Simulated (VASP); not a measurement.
# Si2Mo in VASP: notebook

Si2Mo is run at these levels: PBE; tasks: single point, relaxation of cell and atoms, relaxation of shape and atoms at fixed volume.

Program: VASP 6.6.1. These are calculated values, not measurements. Logs are shortened: lines on timing, memory, paths and dates and some standing lists are left out, and cuts for length are marked.

**1. The cell of the first run**

The typed cell holds 3 atoms: a = 4.484 Å, b = 4.505 Å, c = 4.498 Å, α = 137.99°, β = 138.32°, γ = 60.51°.

**2. Single point, PBE (atoms moved at random and the cell strained at random)**

Input file INCAR:

```
SYSTEM = Si2Mo
PREC     = Accurate       ! precision mode
ENCUT    = 520            ! plane-wave cutoff, eV
EDIFF    = 1E-7           ! SCF threshold, eV
ISMEAR   = 0              ! smearing method
SIGMA    = 0.05           ! smearing width, eV
LREAL    = .False.        ! projectors in reciprocal space
LASPH    = .True.         ! aspherical terms in the spheres
NELM     = 100            ! most SCF steps
ALGO     = Normal         ! electronic algorithm
ISIF     = 2              ! what is computed and relaxed
LWAVE    = .False.        ! write WAVECAR
LCHARG   = .False.        ! write CHGCAR
GGA      = PE             ! functional
NBANDS   = 18             ! bands
```

Input file KPOINTS:

```
regular mesh
0
Gamma
  14 14 14
  0 0 0
```

Input file POSCAR:

```
Si2Mo
1.0
   -1.5997855766      1.5873592997      3.8759351666
    1.6185393382     -1.5990615684      3.8883797932
    1.6085945129      1.6078705046     -3.8807168260
Si Mo
2 1
Direct
    0.3271353309      0.3366770227     -0.0053400390
    0.6686732746      0.6702810304      0.0162706689
    0.0041913945     -0.0069580531     -0.0109306298
```

Potentials or basis: VASP PAW PBE potentials, release 64 (Si, Mo_sv).

Started as:

```
$ cat potpaw_PBE.64/Si/POTCAR potpaw_PBE.64/Mo_sv/POTCAR > POTCAR
$ mpirun -np 1 vasp_std > vasp.out
```

OUTCAR:

```text
SYSTEM = Si2Mo
   PREC = Accurate
   ENCUT = 520
   EDIFF = 1E-7
   ISMEAR = 0
   LREAL = .False.
   LASPH = .True.
   NELM = 100
   ISIF = 2
   GGA = PE

 ion  position               nearest neighbor table
   1  0.327  0.337  0.995-   2 2.54   3 2.57   3 2.58   2 2.60   2 2.61   3 2.62   3 2.64   3 2.65
                             2 2.66   2 2.69
   2  0.669  0.670  0.016-   3 2.53   1 2.54   3 2.54   1 2.60   3 2.61   1 2.61   3 2.64   1 2.66
                             3 2.66   1 2.69
   3  0.004  0.993  0.989-   2 2.53   2 2.54   1 2.57   1 2.58   2 2.61   1 2.62   1 2.64   2 2.64
                             1 2.65   2 2.66

  LATTYP: Found a triclinic cell.
 ALAT       =     3.2271549717
 B/A-ratio  =     1.4033761936
 C/A-ratio  =     1.3938243040
 COS(alpha) =     0.0002618174
 COS(beta)  =     0.3565422359
 COS(gamma) =     0.7086989830

  Lattice vectors:

 A1 = (   3.2271338511,   0.0088089362,   0.0076629672)
 A2 = (   3.2183249148,  -3.1864208681,   0.0124446266)
 A3 = (   1.6085945129,   1.6078705046,  -3.8807168260)

Analysis of symmetry for initial positions (statically):
=====================================================================
 Subroutine PRICEL returns:
 Original cell was already a primitive cell.

 Routine SETGRP: Setting up the symmetry group for a
 triclinic supercell.

 Subroutine GETGRP returns: Found  1 space group operations
 (whereof  1 operations were pure point group operations)
 out of a pool of  2 trial point group operations.

The static configuration has the point symmetry C_1 .

Analysis of symmetry for dynamics (positions and initial velocities):
=====================================================================
 Subroutine PRICEL returns:
 Original cell was already a primitive cell.

 Routine SETGRP: Setting up the symmetry group for a
 triclinic supercell.

 Subroutine GETGRP returns: Found  1 space group operations
 (whereof  1 operations were pure point group operations)
 out of a pool of  2 trial point group operations.

The dynamic configuration has the point symmetry C_1 .

 Subroutine INISYM returns: Found  1 space group operations
 (whereof  1 operations are pure point group operations),
 and found     1 'primitive' translations

----------------------------------------------------------------------------------------

                                     Primitive cell

  volume of cell :      40.0300
[... 90 lines left out ...]
   NELM   =    100;   NELMIN=  2; NELMDL= -5     # of ELM steps
   EDIFF  = 0.1E-06   stopping-criterion for ELM
   LREAL  =      F    real-space projection
   EDIFFG = 0.1E-05   stopping-criterion for IOM
   NSW    =      0    number of steps for IOM
   IBRION =     -1    ionic relax: 0-MD 1-quasi-New 2-CG
   NFREE  =      0    steps in history (QN), initial steepest desc. (CG)
   ISIF   =      2    stress and relaxation
   ISYM   =      2    0-nonsym 1-usesym 2-fastsym
   POTIM  = 0.5000    time-step for ionic-motion
   TEBEG  =    0.0;   TEEND  =   0.0 temperature during run
   PSTRESS=    0.0 pullay stress
   NELECT =      22.0000    total number of electrons
   NUPDOWN=      -1.0000    fix difference up-down
   EMIN   =  10.00;   EMAX   =-10.00  energy-range for DOS
   EFERMI =   0.00;   METHOD = LEGACY
   ISMEAR =     0;   SIGMA  =   0.05  broadening in eV -4-tet -1-fermi 0-gaus
   EFERMI_NEDOS =   21; number of points for ismear=-14 and -15
   IALGO  =     38    algorithm
   IMIX   =      4    mixing-type and parameters
     AMIX     =   0.40;   BMIX     =  1.00
     AMIX_MAG =   1.60;   BMIX_MAG =  1.00
  volume/ion in A,a.u.               =      13.34        90.05
  Fermi-wavevector in a.u.,A,eV,Ry     =   1.340975  2.534075 24.466173  1.798213
  Thomas-Fermi vector in A             =   2.469245
   LORBIT       =      0    0 simple, 1 ext, 2 COOP (PROOUT), +10 PAW based schemes
   GGA     = PE    functional components
   LHFCALC =     F    Hartree Fock is set to
   AEXX    =    0.0000 exact exchange contribution
   IVDW    =     0    specifies the selected vdW correction
   LEPSILON=     F    determine dielectric tensor
   LRPA    =     F    only Hartree local field effects (RPA)
 non-spin polarized calculation
 Gauss-broadening in eV      SIGMA  =   0.05
  energy-cutoff  :      520.00
  volume of cell :       40.03
 maximum number of plane-waves:      1098
 NGX is ok and might be reduce to    36

 number of electron      22.0000000 magnetization

 Free energy of the ion-electron system (eV)
  ---------------------------------------------------
  ext. energy  EPLUGINS =         0.00000000
  ---------------------------------------------------
  free energy    TOTEN  =       -23.20034685 eV

  energy without entropy =      -23.19996235  energy(sigma->0) =      -23.20015460

 E-fermi :  12.2977     XC(G=0): -12.4474

 val. band max:       12.2951576263   @ k =  -0.1429  -0.2143   0.2143
 cond. band min:      12.2990836541   @ k =  -0.3571  -0.2857   0.3571
 fundamental gap:      0.0039260278
 Fermi energy:        12.2977196252

 k-point     1 :       0.0000    0.0000    0.0000
  band No.  band energies     occupation
      1     -48.3814      2.00000
      2     -22.5253      2.00000
      3     -22.4899      2.00000
      4     -22.4584      2.00000
      5      -1.1055      2.00000
      6       5.8828      2.00000
[... 481 lines left out ...]
      5      -0.5995      2.00000
      6       5.6327      2.00000
[... 10 lines left out ...]
     17      18.4957      0.00000
     18      19.2103      0.00000

 [... further k-points ...]

------------------------ aborting loop because EDIFF is reached ----------------------------------------

  FORCE on cell =-STRESS in cart. coord.  units (eV):
  Direction    XX          YY          ZZ          XY          YZ          ZX
  --------------------------------------------------------------------------------------
  -------------------------------------------------------------------------------------
  Total        0.4099388      1.1613198      2.1710136     -0.2453370      0.0614783     -0.3658383
  in kB       16.4075641     46.4811586     86.8935702     -9.8194711      2.4606354    -14.6424686
  external PRESSURE =      49.9274310 kB  Pullay stress =       0.0000000 kB

 VOLUME and BASIS-vectors are now :
 -----------------------------------------------------------------------------
  energy-cutoff  :      520.00
  volume of cell :       40.03
      direct lattice vectors                 reciprocal lattice vectors
    -1.599785577  1.587359300  3.875935167    -0.001161780  0.313163189  0.129269164
     1.618539338 -1.599061568  3.888379793     0.309570246 -0.000661835  0.128045636
     1.608594513  1.607870505 -3.880716826     0.309021183  0.312114181 -0.000275989

 POSITION                                       TOTAL-FORCE (eV/Angst)
 -----------------------------------------------------------------------------------
      1.62158      1.58020     -1.28291        -0.117679      0.240194      0.046505
      0.04132      0.01577      5.13490        -0.452983     -0.251245      0.643280
      3.19158      0.00901      0.03927         0.570662      0.011051     -0.689785
 -----------------------------------------------------------------------------------
    total drift:                               -0.000005     -0.000007      0.000010

  FREE ENERGIE OF THE ION-ELECTRON SYSTEM (eV)
  ---------------------------------------------------
  free  energy   TOTEN  =       -23.2003468545 eV

  energy  without entropy=      -23.1999623527  energy(sigma->0) =      -23.20015460
```

stdout:

```text
POSCAR found type information on POSCAR SiMo
 POSCAR found :  2 types and       3 ions
 scaLAPACK will be used
 LDA part: xc-table for (Slater+PW92), standard interpolation
 POSCAR, INCAR and KPOINTS ok, starting setup
 FFT: planning ... GRIDC
 FFT: planning ... GRID_SOFT
 FFT: planning ... GRID
 WAVECAR not read
 entering main loop
```

Run time: 25 min. Hardware: 1 thread of Intel Xeon 8259CL, shared host; peak memory 0.97 GiB.

What came out:

- Free energy: -23.2003 eV
- Pressure: 5.0 GPa
- Largest force: 0.895 eV/Å
- Band gap on the k mesh: zero (bands 11 and 12 overlap by 0.75 eV)

Forces on the atoms (eV/Å):
```
Si  -0.118  0.240  0.047
Si  -0.453 -0.251  0.643
Mo   0.571  0.011 -0.690
```

Caveat: the cell differs from its parent crystal (atoms moved at random and the cell strained at random); the stress differs along the axes, from 2 to 9 GPa.

**3. Relaxation of cell and atoms, PBE**

This run uses another cell than the first one, of 13.55 Å³/atom.

Input file INCAR:

```
SYSTEM = Si2Mo
PREC = Accurate
ENCUT = 600
EDIFF = 1E-6
ISMEAR = 0
SIGMA = 0.05
LREAL = .FALSE.
LASPH = .TRUE.
NELM = 80
ALGO = Normal
ISIF = 3
LWAVE = .FALSE.
LCHARG = .FALSE.
GGA = PE
IBRION = 2
NSW = 80
EDIFFG = -0.01
```

Input file KPOINTS:

```
regular mesh
0
G
  14 14 14
  0 0 0
```

Input file POSCAR:

```
Si2Mo
1.0
   -1.6053156537      1.6053156537      3.9435582355
    1.6053156537     -1.6053156537      3.9435582355
    1.6053156537      1.6053156537     -3.9435582355
Si Mo
2 1
Direct
    0.3330000000      0.3330000000      0.0000000000
    0.6670000000      0.6670000000      0.0000000000
    0.0000000000      0.0000000000      0.0000000000
```

Potentials or basis: VASP PAW PBE potentials, release 64 (Si, Mo_sv).

Started as:

```
$ cat potpaw_PBE.64/Si/POTCAR potpaw_PBE.64/Mo_sv/POTCAR > POTCAR
$ mpirun -np 1 vasp_std > vasp.out
```

Run time: 10 min. Hardware: 1 thread of AMD EPYC 7R43 (Zen 3), shared host; peak memory 0.3 GiB.

The run converged. Its results:

- Free energy: -23.2613 eV
- Relaxed volume: 13.59 Å³/atom
- Relaxed cell: a = 4.547 Å, b = 4.547 Å, c = 4.547 Å, α = 138.56°, β = 138.56°, γ = 60.05°
- Space group after relaxing (to 0.1 Å): I4/mmm (No. 139)
- Energy gained by relaxing: 1.8 meV/atom
- Ionic steps: 5
- Pressure after relaxing: 0.0 GPa
- Band gap on the k mesh: zero (bands 11 and 12 overlap by 0.95 eV)

The path:
```csv
step,energy change (eV),largest force (eV/Å),pressure (GPa),volume (Å³)
1,0.0000,0.2993,0.25,40.65
2,-0.0052,0.0367,-0.05,40.77
3,-0.0052,0.0350,-0.05,40.77
4,-0.0055,0.0104,0.03,40.76
5,-0.0055,0.0001,0.02,40.76
```

Final structure:
```
CELL_PARAMETERS angstrom
-1.60884 1.60884 3.93688
1.60884 -1.60884 3.93688
1.60884 1.60884 -3.93688
ATOMIC_POSITIONS crystal
Si 0.33509 0.33509 0.00000
Si 0.66491 0.66491 0.00000
Mo 0.00000 0.00000 0.00000
```

Levels at points of the mesh, in eV from the Fermi level:
| k point | band 9 | band 10 | band 11 | band 12 | band 13 | band 14 |
| --- | --- | --- | --- | --- | --- | --- |
| (0.00, 0.00, 0.00) | -2.63 | -2.63 | 0.31 | 3.02 | 3.20 | 3.42 |
| (0.50, 0.00, 0.00) | -2.59 | -2.57 | -0.54 | 2.16 | 3.03 | 3.92 |
| (0.50, 0.50, 0.00) | -4.43 | -3.04 | -1.26 | 2.21 | 2.62 | 3.05 |
| (0.50, 0.50, 0.50) | -0.61 | -0.61 | -0.53 | -0.53 | 0.44 | 4.65 |

(Part 1 of 3 ends here.)

The gap in the log of VASP goes by the Fermi energy; the results here count the filled bands.